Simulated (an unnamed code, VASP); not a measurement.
# Lu3SbAs4 in VASP and in the unnamed code

```
Lu Sb As
1.0
     5.70815    0.00000    0.00000
     0.00000    5.70815    0.00000
     0.00000    0.00000    5.70815
Lu Sb As
3 1 4
Direct
  0.00000 0.50000 0.50000
  0.50000 0.00000 0.50000
  0.50000 0.50000 0.00000
  0.00000 0.00000 0.00000
  0.50000 0.50000 0.50000
  0.50000 0.00000 0.00000
  0.00000 0.00000 0.50000
  0.00000 0.50000 0.00000
```

Alike in both runs: task single point; functional r2SCAN; dispersion rVV10; k mesh 6 × 6 × 6; occupations fermi-dirac, width 0.03 eV; no spin polarisation.

```csv
,VASP,unnamed code
version,VASP 6.6.1,unnamed code
potentials or method,"VASP PAW PBE potentials, release 64 (Lu, Sb, As)","plane waves, PAW"
plane-wave cutoff (eV),660,500
valence electrons in the cell,100,150
```

```csv
,VASP,unnamed code,unnamed code less VASP
pressure (GPa),0.5,-0.1,-0.58
```

VASP's potentials were made for PBE, not for r2SCAN. VASP's potentials hold 100 valence electrons a cell and the unnamed code's 150, so a difference there can come from the potentials and not from the codes.

Spin-orbit coupling is off throughout.

How long it took:

|  | VASP | unnamed code |
| --- | --- | --- |
| wall time | not given | 17 s |
| run on | 1 core | 4 threads |
| processor | Intel Xeon Platinum 8488C (Sapphire Rapids) | Arm Neoverse V2 |
| launch command | `mpirun -np 1 vasp_std > vasp.out` | `dft run input.yaml --threads 4 --pin off --max-ram 4608MiB --backend cpu --events-out ev --progress --plain --runs-dir out` |

Each time is that of a single run on a shared host, so it is rough. A run may also have computed things that aren't shown. The unnamed code was a development build. These times show the scale of the cost.
